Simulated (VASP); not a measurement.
Input of a VASP 6.6.1 run:

File POSCAR:

```
BN
1.0
    2.4930086438      0.0000000000      0.0000000000
   -1.2465043219      2.1590088135      0.0000000000
    0.0000000000      0.0000000000      4.1278167569
B N
2 2
Direct
    0.6666666667      0.3333333333      0.0000000000
    0.3333333333      0.6666666667      0.5000000000
    0.6666666667      0.3333333333      0.3750000000
    0.3333333333      0.6666666667      0.8750000000
```

The input INCAR.step1:

```
PREC     = Accurate       # precision mode
ENCUT    = 660            # plane-wave cutoff, eV
ISMEAR   = 0              # smearing method
SIGMA    = 0.01           # smearing width, eV
LREAL    = False          # projectors in reciprocal space
LASPH    = True           # aspherical terms in the spheres
NELM     = 120            # most SCF steps
NBANDS   = 16             # bands
GGA      = PE             # functional
ALGO     = Normal         # electronic algorithm
EDIFF    = 1E-5           # SCF threshold, eV
LWAVE    = True           # write WAVECAR
LCHARG   = False          # write CHGCAR
GGA_COMPAT= False
```

INCAR.step2

```
PREC     = Accurate       # precision mode
ENCUT    = 660            # plane-wave cutoff, eV
EDIFF    = 1E-6           # SCF threshold, eV
ISMEAR   = 0              # smearing method
SIGMA    = 0.01           # smearing width, eV
LREAL    = False          # projectors in reciprocal space
LASPH    = True           # aspherical terms in the spheres
NELM     = 120            # most SCF steps
ALGO     = Normal         # electronic algorithm
ISIF     = 2              # what is computed and relaxed
LWAVE    = False          # write WAVECAR
LCHARG   = False          # write CHGCAR
METAGGA  = R2SCAN         # meta-GGA
LMIXTAU  = True         
NBANDS   = 16             # bands
ISTART   = 1            
GGA_COMPAT= False
```

Contents of KPOINTS:

```
regular mesh
0
Gamma
  8 8 5
```

Potentials or basis: VASP PAW PBE potentials, release 64 (B, N).

Launch:

```sh
$ cat potpaw_PBE.64/B/POTCAR potpaw_PBE.64/N/POTCAR > POTCAR
$ cp INCAR.step1 INCAR
$ mpirun -np 1 vasp_std > vasp.out
$ cp INCAR.step2 INCAR
$ mpirun -np 1 vasp_std > vasp.out
```

Q: Predict the pressure.

A: 27.5 GPa.

Q: Estimate the largest force.

A: 0.100 eV/Å.

Stress tensor (GPa, compression positive):
```
27.83  0.00  0.00
 0.00 27.83  0.00
 0.00  0.00 26.80
```

Caveat: the cell stands under pressure; the PAW data sets were made with another functional, which shifts forces and pressure a little.

Run time: the r2SCAN single point behind this (4 atoms in its input) took 74 s (wall time) on one MPI rank of Intel Xeon 8481C. The host was shared, so the time is rough.
